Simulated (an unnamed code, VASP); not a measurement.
## NbVS3 in VASP and in the unnamed code

The input INCAR:

```
ALGO     = Normal         # electronic algorithm
EDIFF    = 1E-6           # SCF threshold, eV
EDIFFG   = -0.04          # ionic threshold
ENCUT    = 600            # plane-wave cutoff, eV
GGA      = PE             # functional
IBRION   = 2              # ionic algorithm
ISIF     = 3              # what is computed and relaxed
ISMEAR   = 0              # smearing method
ISPIN    = 2              # spin polarisation
LASPH    = T              # aspherical terms in the spheres
LCHARG   = F              # write CHGCAR
LMAXMIX  = 4              # l up to which the mixer works
LORBIT   = 11             # projections on sites
LREAL    = F              # projectors in reciprocal space
LWAVE    = F              # write WAVECAR
MAGMOM   = 0 2 0 0 0      # initial moments
NELM     = 150            # most SCF steps
NSW      = 90             # ionic steps
PREC     = Accurate       # precision mode
SIGMA    = 0.1            # smearing width, eV
```

KPOINTS

```
k-points
0
Gamma
  4 4 4
```

The input POSCAR:

```
NbVS3
1.0
    4.1515148100      0.0000000000      0.0000000000
    0.0000000000      4.1515148100      0.0000000000
    0.0000000000      0.0000000000      4.1515148100
Nb V S
1 1 3
Direct
    0.0000000000      0.0000000000      0.0000000000
    0.5000000000      0.5000000000      0.5000000000
    0.0000000000      0.5000000000      0.5000000000
    0.5000000000      0.0000000000      0.5000000000
    0.5000000000      0.5000000000      0.0000000000
```

Input for the unnamed code:

```yaml
crystal:
  lattice:
    - [4.15151481, 0.0, 0.0]
    - [0.0, 4.15151481, 0.0]
    - [0.0, 0.0, 4.15151481]
  atoms:
    - { symbol: Nb, position: [0.0, 0.0, 0.0] }
    - { symbol: V, position: [0.5, 0.5, 0.5], spin: 2.0 }
    - { symbol: S, position: [0.0, 0.5, 0.5] }
    - { symbol: S, position: [0.5, 0.0, 0.5] }
    - { symbol: S, position: [0.5, 0.5, 0.0] }
basis:
  ecutwfc: 420
kpoints:
  mp_grid: { grid: [4, 4, 4] }
hamiltonian:
  xc: pbe
scf:
  occupations: { method: gaussian, width: 0.1 }
  lower_state_search: "off"
output:
  forces: true
  stress: true
  eigenvalues: true
  populations: true
magnetization:
  spin_polarized: true
relax:
  adjacent_minimum: "off"
  f_tol: 0.04
  max_steps: 70
  cell: { stress_tol: 0.4 }
```

Alike in both runs: task relaxation of cell and atoms; functional PBE; k mesh 4 × 4 × 4; occupations gaussian, width 0.1 eV; collinear spin.

```csv
,VASP,unnamed code
version,VASP 6.6.1,unnamed code
potentials or method,"VASP PAW PBE potentials, release 64 (Nb_sv, V_sv, S), cutoff 600 eV","scalar-relativistic, plane waves, PAW"
valence electrons in the cell,44,44
```

```csv
,VASP,unnamed code,unnamed code less VASP
"gap on the k mesh at the Fermi level, each at its own relaxed structure (eV)",none,none,-
net moment per atom (μB),0.72,0.72,0.000
size of the moment on the site where the two differ most (μB),2.06,2.27,+0.211
relaxed volume (Å³/atom),18.72,18.69,-0.039
relaxed length of the cell vector where the two differ most in proportion (Å),4.541,4.538,-0.0031
```

Site moments also hang on the region over which each program counts them. A gap of «none» marks a metal or a gap that the smearing closes.

The k mesh is coarse, so the values compare programs but aren't converged. Noted on VASP's run: the volume moved by over 15 %; too few bands were computed for a metal, which touches its energy and stress.

Run times:

|  | VASP | unnamed code |
| --- | --- | --- |
| wall time | not given | 14 s |
| run on | 1 core | 1 thread |
| processor | Intel Xeon 8259CL | AMD EPYC 9R45 (Zen 5) |
| launch command | `mpirun -np 1 vasp_std > vasp.out` | `dft run input.yaml --threads 1 --pin off --max-ram 2560MiB --backend cpu --events-out ev --progress --plain --runs-dir out` |

Each time is that of a single run on a host shared with other jobs, which can slow it. The unnamed code's time covers its whole relaxation, of 7 steps. The unnamed code was a development build.
